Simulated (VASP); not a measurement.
A run of VASP 6.6.1 is set up as follows.

The input INCAR:

```
SYSTEM = TiO2
PREC = Accurate
ENCUT = 520
EDIFF = 1E-6
ISMEAR = 0
SIGMA = 0.05
LREAL = .FALSE.
LASPH = .TRUE.
NELM = 60
ALGO = Normal
ISIF = 2
LWAVE = .FALSE.
LCHARG = .TRUE.
GGA = PS
LELF = .TRUE.
LVHAR = .TRUE.
NBANDS = 60
```

Contents of KPOINTS:

```
Automatic mesh
0
G
  7 7 3
  0 0 0
```

File POSCAR:

```
TiO2
1.0
   -3.7706690430      0.0000000000      0.0000000000
    0.0000000000     -3.7706690430      0.0000000000
   -1.5712377902      1.5712377902      9.5463353711
Ti O
4 8
Direct
   -0.3646125000      0.3646125000      0.8750000000
    0.3437375000      0.6562625000      0.3750000000
    0.2395625000      0.2604375000      0.6250000000
   -0.0520875000      0.5520875000      0.1250000000
    0.2572223850      0.7427776150      0.5826196664
    0.9655723850      1.0344276150      0.0826196664
    0.1530473850      0.3469526150      0.8326196664
    0.8613973850      0.6386026150      0.3326196664
    0.3260776150      0.1739223850      0.4173803336
   -0.3822723850      0.8822723850      0.9173803336
   -0.2780973850      0.2780973850      0.6673803336
    0.4302526150      0.5697473850      0.1673803336
```

Potentials or basis: VASP PAW PBE potentials, release 64 (Ti_sv, O).

Command:

```bash
$ cat potpaw_PBE.64/Ti_sv/POTCAR potpaw_PBE.64/O/POTCAR > POTCAR
$ mpirun -np 1 vasp_std > vasp.out
```

What does it give for the largest force?

2.009 eV/Å.

Estimate the pressure.

-2.6 GPa.

Estimate the band gap on the k mesh.

0.80 eV (least direct gap 0.81 eV).

Stress tensor (GPa, compression positive):
```
  8.48   1.72  -3.38
  1.72 -18.09  -1.82
 -3.38  -1.82   1.91
```

Caveat: the cell differs from its parent crystal (the part above a cut slid along it); the stress differs along the axes, from -18 to 8 GPa; the PAW data sets were made with another functional, which shifts forces and pressure a little. A k mesh can miss the band edges.

Time and hardware: the PBEsol single point behind this (12 atoms in its input) needed 6.9 min of wall time on one MPI rank of Intel Xeon 6975P-C (Granite Rapids). The host was shared with other jobs, which can slow a run.
